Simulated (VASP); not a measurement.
# Ta2B2O (P4/mbm) in VASP: single point with PBE

Aim: the single point of Ta2B2O with PBE.

Everything below comes from runs of VASP 6.6.1. Logs are shortened: lines on timing, memory, paths and dates and some standing lists are left out, and cuts for length are marked.

## Step 1: The cell of the first run

The structure is tetragonal, space group P4/mbm (No. 127). The conventional cell has a = 6.132 Å, b = 6.132 Å, c = 2.962 Å, α = 90.00°, β = 90.00°, γ = 90.00°. Within 3.2 Å of Ta (site symmetry m2m) lie 6 B at 2.32 to 2.43 Å and 4 O at 2.66 Å and 6 Ta at 2.96 to 3.12 Å. Within 2.2 Å of B (site symmetry m2m) lie 1 B at 1.62 Å. Within 3.4 Å of O (site symmetry 4/m) lie 4 B at 2.56 Å and 8 Ta at 2.66 Å and 2 O at 2.96 Å.

The cell was generated, and may not be a known phase.

## Step 2: Single point, PBE

INCAR

```
SYSTEM = Ta2B2O
PREC = Accurate
ENCUT = 600
EDIFF = 1E-6
ISMEAR = 0
SIGMA = 0.15
LREAL = .False.
LASPH = .True.
NELM = 120
ALGO = Normal
ISIF = 2
LWAVE = .False.
LCHARG = .False.
GGA = PE
NBANDS = 45
GGA_COMPAT = .False.
```

KPOINTS

```
regular mesh
0
Gamma
  2 2 4
  0 0 0
```

POSCAR

```
Ta2B2O
1.0
    6.1324498020      0.0000000000      0.0000000000
    0.0000000000      6.1324498020      0.0000000000
    0.0000000000      0.0000000000      2.9615335744
Ta B O
4 4 2
Direct
    0.2009946630      0.7009946630      0.5000000000
    0.2990053370      0.2009946630      0.5000000000
    0.7990053370      0.2990053370      0.5000000000
    0.7009946630      0.7990053370      0.5000000000
    0.4067844110      0.9067844110      0.0000000000
    0.0932155890      0.4067844110      0.0000000000
    0.5932155890      0.0932155890      0.0000000000
    0.9067844110      0.5932155890      0.0000000000
    0.0000000000      0.0000000000      0.0000000000
    0.5000000000      0.5000000000      0.0000000000
```

Potentials or basis: VASP PAW PBE potentials, release 64 (Ta_pv, B, O).

Command:

```
$ cat potpaw_PBE.64/Ta_pv/POTCAR potpaw_PBE.64/B/POTCAR potpaw_PBE.64/O/POTCAR > POTCAR
$ mpirun -np 1 vasp_std > vasp.out
```

OUTCAR:

```text
SYSTEM = Ta2B2O
   PREC = Accurate
   ENCUT = 600
   EDIFF = 1E-6
   ISMEAR = 0
   LREAL = .False.
   LASPH = .True.
   NELM = 120
   ISIF = 2
   GGA = PE

 ion  position               nearest neighbor table
   1  0.201  0.701  0.500-   5 2.32   5 2.32   8 2.43   6 2.43   6 2.43   8 2.43  10 2.66   9 2.66
                             9 2.66  10 2.66   2 3.12   4 3.12   2 3.12   4 3.12   3 3.49
   2  0.299  0.201  0.500-   6 2.32   6 2.32   7 2.43   5 2.43   5 2.43   7 2.43  10 2.66   9 2.66
                             9 2.66  10 2.66   1 3.12   3 3.12   1 3.12   3 3.12   4 3.49
   3  0.799  0.299  0.500-   7 2.32   7 2.32   8 2.43   6 2.43   6 2.43   8 2.43  10 2.66   9 2.66
                             9 2.66  10 2.66   2 3.12   4 3.12   4 3.12   2 3.12   1 3.49
   4  0.701  0.799  0.500-   8 2.32   8 2.32   5 2.43   5 2.43   7 2.43   7 2.43  10 2.66   9 2.66
                             9 2.66  10 2.66   1 3.12   3 3.12   3 3.12   1 3.12   2 3.49
   5  0.407  0.907  0.000-   7 1.62   1 2.32   1 2.32   2 2.43   4 2.43   2 2.43   4 2.43
   6  0.093  0.407  0.000-   8 1.62   2 2.32   2 2.32   1 2.43   1 2.43   3 2.43   3 2.43
   7  0.593  0.093  0.000-   5 1.62   3 2.32   3 2.32   2 2.43   2 2.43   4 2.43   4 2.43
   8  0.907  0.593  0.000-   6 1.62   4 2.32   4 2.32   3 2.43   1 2.43   3 2.43   1 2.43
   9  0.000  0.000  0.000-   1 2.66   2 2.66   3 2.66   4 2.66   1 2.66   2 2.66   3 2.66   4 2.66

  10  0.500  0.500  0.000-   1 2.66   2 2.66   3 2.66   4 2.66   1 2.66   2 2.66   3 2.66   4 2.66

  LATTYP: Found a simple tetragonal cell.
 ALAT       =     6.1324498020
 C/A-ratio  =     0.4829283027

  Lattice vectors:

 A1 = (   6.1324498020,   0.0000000000,   0.0000000000)
 A2 = (   0.0000000000,   6.1324498020,   0.0000000000)
 A3 = (   0.0000000000,   0.0000000000,   2.9615335744)

Analysis of symmetry for initial positions (statically):
=====================================================================
 Subroutine PRICEL returns:
 Original cell was already a primitive cell.

 Routine SETGRP: Setting up the symmetry group for a
 simple tetragonal supercell.

 Subroutine GETGRP returns: Found 16 space group operations
 (whereof  8 operations were pure point group operations)
 out of a pool of 16 trial point group operations.

The static configuration has the point symmetry C_4h.
 The point group associated with its full space group is D_4h.

Analysis of symmetry for dynamics (positions and initial velocities):
=====================================================================
 Subroutine PRICEL returns:
 Original cell was already a primitive cell.

 Routine SETGRP: Setting up the symmetry group for a
 simple tetragonal supercell.

 Subroutine GETGRP returns: Found 16 space group operations
 (whereof  8 operations were pure point group operations)
[... 117 lines left out ...]
   EFERMI =   0.00;   METHOD = LEGACY
   ISMEAR =     0;   SIGMA  =   0.15  broadening in eV -4-tet -1-fermi 0-gaus
   EFERMI_NEDOS =   21; number of points for ismear=-14 and -15
   IALGO  =     38    algorithm
   IMIX   =      4    mixing-type and parameters
     AMIX     =   0.40;   BMIX     =  1.00
     AMIX_MAG =   1.60;   BMIX_MAG =  1.00
  volume/ion in A,a.u.               =      11.14        75.16
  Fermi-wavevector in a.u.,A,eV,Ry     =   1.388832  2.624511 26.243640  1.928853
  Thomas-Fermi vector in A             =   2.512920
   LORBIT       =      0    0 simple, 1 ext, 2 COOP (PROOUT), +10 PAW based schemes
   GGA     = PE    functional components
   LHFCALC =     F    Hartree Fock is set to
   AEXX    =    0.0000 exact exchange contribution
   IVDW    =     0    specifies the selected vdW correction
   LEPSILON=     F    determine dielectric tensor
   LRPA    =     F    only Hartree local field effects (RPA)
 non-spin polarized calculation
 Gauss-broadening in eV      SIGMA  =   0.15
  energy-cutoff  :      600.00
  volume of cell :      111.37
 maximum number of plane-waves:      3752
 NGX is ok and might be reduce to    50

 number of electron      67.9999998 magnetization

 Free energy of the ion-electron system (eV)
  ---------------------------------------------------
  ext. energy  EPLUGINS =         0.00000000
  ---------------------------------------------------
  free energy    TOTEN  =       -86.00263454 eV

  energy without entropy =      -85.93024306  energy(sigma->0) =      -85.96643880

 E-fermi :   6.6266     XC(G=0): -12.5505

 val. band max:        6.5823490347   @ k =   0.5000   0.5000   0.0000
 cond. band min:       6.7354585546   @ k =   0.5000   0.0000   0.2500
 fundamental gap:      0.1531095200
 Fermi energy:         6.6266167937

 k-point     1 :       0.0000    0.0000    0.0000
  band No.  band energies     occupation
      1     -28.6972      2.00000
      2     -28.5817      2.00000
      3     -28.5817      2.00000
      4     -28.4869      2.00000
      5     -28.3276      2.00000
      6     -28.1398      2.00000
[... 421 lines left out ...]
     44       9.9778      0.00000
     45      12.1086      0.00000

------------------------ aborting loop because EDIFF is reached ----------------------------------------

  FORCE on cell =-STRESS in cart. coord.  units (eV):
  Direction    XX          YY          ZZ          XY          YZ          ZX
  --------------------------------------------------------------------------------------
  -------------------------------------------------------------------------------------
  Total        0.4109695      0.4109695     -0.0515239      0.0000000      0.0000000      0.0000000
  in kB        5.9120142      5.9120142     -0.7411980      0.0000000      0.0000000      0.0000000
  external PRESSURE =       3.6942768 kB  Pullay stress =       0.0000000 kB

 VOLUME and BASIS-vectors are now :
 -----------------------------------------------------------------------------
  energy-cutoff  :      600.00
  volume of cell :      111.37
      direct lattice vectors                 reciprocal lattice vectors
     6.132449802  0.000000000  0.000000000     0.163066969  0.000000000  0.000000000
     0.000000000  6.132449802  0.000000000     0.000000000  0.163066969  0.000000000
     0.000000000  0.000000000  2.961533574     0.000000000  0.000000000  0.337662895

 POSITION                                       TOTAL-FORCE (eV/Angst)
 -----------------------------------------------------------------------------------
      1.23259      4.29881      1.48077         0.022140      0.022140     -0.000000
      1.83364      1.23259      1.48077        -0.022140      0.022140      0.000000
      4.89986      1.83364      1.48077        -0.022140     -0.022140      0.000000
      4.29881      4.89986      1.48077         0.022140     -0.022140     -0.000000
      2.49458      5.56081      0.00000         0.018381      0.018381      0.000000
      0.57164      2.49458      0.00000        -0.018381      0.018381     -0.000000
      3.63786      0.57164      0.00000        -0.018381     -0.018381      0.000000
      5.56081      3.63786      0.00000         0.018381     -0.018381      0.000000
      0.00000      0.00000      0.00000         0.000000      0.000000      0.000000
      3.06622      3.06622      0.00000         0.000000      0.000000      0.000000
 -----------------------------------------------------------------------------------
    total drift:                                0.000000     -0.000000      0.000000

  FREE ENERGIE OF THE ION-ELECTRON SYSTEM (eV)
  ---------------------------------------------------
  free  energy   TOTEN  =       -86.0026345436 eV

  energy  without entropy=      -85.9302430574  energy(sigma->0) =      -85.96643880
```

It took 63 s on 1 thread of Intel Xeon 8481C, shared host; peak memory 0.25 GiB.

What came out:

- Free energy: -86.0026 eV
- Pressure: 0.4 GPa
- Largest force: 0.031 eV/Å
- Band gap on the k mesh: zero (bands 34 and 35 overlap by 0.49 eV)

Forces on the atoms (eV/Å):
```
Ta   0.022  0.022  0.000
Ta  -0.022  0.022  0.000
Ta  -0.022 -0.022  0.000
Ta   0.022 -0.022  0.000
B    0.018  0.018  0.000
B   -0.018  0.018  0.000
B   -0.018 -0.018  0.000
B    0.018 -0.018  0.000
O    0.000  0.000  0.000
O    0.000  0.000  0.000
```

Stress tensor (GPa, compression positive):
```
 0.59  0.00  0.00
 0.00  0.59  0.00
 0.00  0.00 -0.07
```

Caveat: the k points lie up to 0.53 Å⁻¹ apart; spin-orbit coupling is left out, which moves the levels of the heavy elements.

The gap in the log of VASP goes by the Fermi energy; the results here count the filled bands.